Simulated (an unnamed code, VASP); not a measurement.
One calculation of TiI3, two programs

The input INCAR:

```
PREC = Accurate
ENCUT = 520
EDIFF = 1E-6
ISMEAR = 0
SIGMA = 0.05
LREAL = F
LASPH = T
NELM = 150
ALGO = Normal
ISIF = 2
LWAVE = F
LCHARG = T
ISPIN = 2
MAGMOM = 0.99 -0.99 0 0 0 0 0 0
LORBIT = 11
LMAXMIX = 4
LDAU = T
LDAUTYPE = 2
LDAUL = 2 -1
LDAUU = 4 0
LDAUJ = 0 0
LDAUPRINT = 1
LELF = T
LVHAR = T
NBANDS = 47
```

Contents of KPOINTS:

```
Automatic mesh
0
Gamma
  3 3 3
```

Contents of POSCAR:

```
TiI3
1.0
    7.1416008900      0.0000000000      0.0000000000
   -3.5708004500      6.1848078000      0.0000000000
    0.0000000000      0.0000000000      6.5101996400
Ti I
2 6
Direct
    0.0000000000      0.0000000000      0.0000000000
    0.0000000000      0.0000000000      0.5000000000
    0.3170500000      0.0000000000      0.2500000000
    0.3170500000      0.3170500000      0.7500000000
    0.0000000000      0.3170500000      0.2500000000
    0.6829500000      0.0000000000      0.7500000000
    0.6829500000      0.6829500000      0.2500000000
    0.0000000000      0.6829500000      0.7500000000
```

Input for the unnamed code:

```yaml
crystal:
  lattice:
    - [7.14160089, 0.0, 0.0]
    - [-3.57080045, 6.1848078, 0.0]
    - [0.0, 0.0, 6.51019964]
  atoms:
    - { symbol: Ti, position: [0.0, 0.0, 0.0], spin: 1.0 }
    - { symbol: Ti, position: [0.0, 0.0, 0.5], spin: -1.0 }
    - { symbol: I, position: [0.31705, 0.0, 0.25] }
    - { symbol: I, position: [0.31705, 0.31705, 0.75] }
    - { symbol: I, position: [0.0, 0.31705, 0.25] }
    - { symbol: I, position: [0.68295, 0.0, 0.75] }
    - { symbol: I, position: [0.68295, 0.68295, 0.25] }
    - { symbol: I, position: [0.0, 0.68295, 0.75] }
basis:
  ecutwfc: 420
  ecutrho_ratio: 4
kpoints:
  mp_grid: { grid: [3, 3, 3] }
hamiltonian:
  xc: lda
  hubbard:
    sites:
      - { site: 0, l: d, u_eff: 4.0, starting_ns: [{ spin: up, occupation_matrix: s0up }, { spin: down, occupation_matrix: s0down }] }
      - { site: 1, l: d, u_eff: 4.0, starting_ns: [{ spin: up, occupation_matrix: s1up }, { spin: down, occupation_matrix: s1down }] }
    occupation_matrices:
      s0up:
        matrix:
          - [0.97, 0.0, 0.0, 0.0, 0.0]
          - [0.0, 0.02, 0.0, 0.0, 0.0]
          - [0.0, 0.0, 0.02, 0.0, 0.0]
          - [0.0, 0.0, 0.0, 0.02, 0.0]
          - [0.0, 0.0, 0.0, 0.0, 0.02]
      s0down:
        matrix:
          - [0.02, 0.0, 0.0, 0.0, 0.0]
          - [0.0, 0.02, 0.0, 0.0, 0.0]
          - [0.0, 0.0, 0.02, 0.0, 0.0]
          - [0.0, 0.0, 0.0, 0.02, 0.0]
          - [0.0, 0.0, 0.0, 0.0, 0.02]
      s1up:
        matrix:
          - [0.02, 0.0, 0.0, 0.0, 0.0]
          - [0.0, 0.02, 0.0, 0.0, 0.0]
          - [0.0, 0.0, 0.02, 0.0, 0.0]
          - [0.0, 0.0, 0.0, 0.02, 0.0]
          - [0.0, 0.0, 0.0, 0.0, 0.02]
      s1down:
        matrix:
          - [0.97, 0.0, 0.0, 0.0, 0.0]
          - [0.0, 0.02, 0.0, 0.0, 0.0]
          - [0.0, 0.0, 0.02, 0.0, 0.0]
          - [0.0, 0.0, 0.0, 0.02, 0.0]
          - [0.0, 0.0, 0.0, 0.0, 0.02]
    ns_hold: { iters: 10 }
scf:
  occupations: { method: gaussian, width: 0.05 }
  lower_state_search: "off"
  max_iter: 150
output:
  forces: true
  stress: true
  eigenvalues: true
  populations: true
  hubbard: { sites: [{ site: 0, l: d }, { site: 1, l: d }] }
  write_density: true
  write_potential: true
  elf: true
  volumetric_format: npy
magnetization:
  spin_polarized: true
```

Alike in both runs: task single point; functional LDA; k mesh 3 × 3 × 3; occupations gaussian, width 0.05 eV; collinear spin; Hubbard terms Ti d U = 4.0 eV.

```csv
,VASP,unnamed code
version,VASP 6.6.1,unnamed code
potentials or method,"VASP PAW LDA potentials, release 64 (Ti_sv, I)","scalar-relativistic, plane waves, PAW"
plane-wave cutoff (eV),520,420
valence electrons in the cell,66,126
```

```csv
,VASP,unnamed code,unnamed code less VASP
gap on the k mesh at the Fermi level (eV),1.62,1.75,+0.132
least direct gap on the mesh (eV),1.62,1.88,+0.256
pressure (GPa),-0.4,-0.1,+0.23
"traceless stress, the component that is largest in VASP (GPa)",0.17,0.65,+0.484
rms of the force components (eV/Å),0.024,0.021,-0.0028
net moment per atom (μB),0.00,0.00,0.000
size of the moment on the site where the two differ most (μB),0.84,0.90,+0.062
```

LDA's correlation is that of Perdew and Zunger in VASP and of Perdew and Wang (1992) in the unnamed code. Site moments also hang on the region over which each program counts them. The programs project onto different local orbitals, so the same U acts differently, and such runs can settle in different states. Atom by atom the forces differ by 0.003 eV/Å (rms over components). VASP's potentials hold 66 valence electrons a cell and the unnamed code's 126, so a difference there can come from the potentials and not from the codes.

Spin-orbit coupling is off throughout.

Time and hardware:

|  | unnamed code | VASP |
| --- | --- | --- |
| wall time | 9.2 s | not given |
| run on | 4 threads | 1 core |
| processor | Intel Xeon Platinum 8581C (Emerald Rapids) | AMD EPYC 9R14 (Zen 4) |
| launch command | `dft run input.yaml --threads 4 --pin off --max-ram 6144MiB --backend cpu --events-out ev --progress --plain --runs-dir out` | `mpirun -np 1 vasp_std > vasp.out` |

Each time is that of a single run on a shared host, so it is rough. A run may also have computed things that aren't shown. The unnamed code was a development build. These times show the scale of the cost.
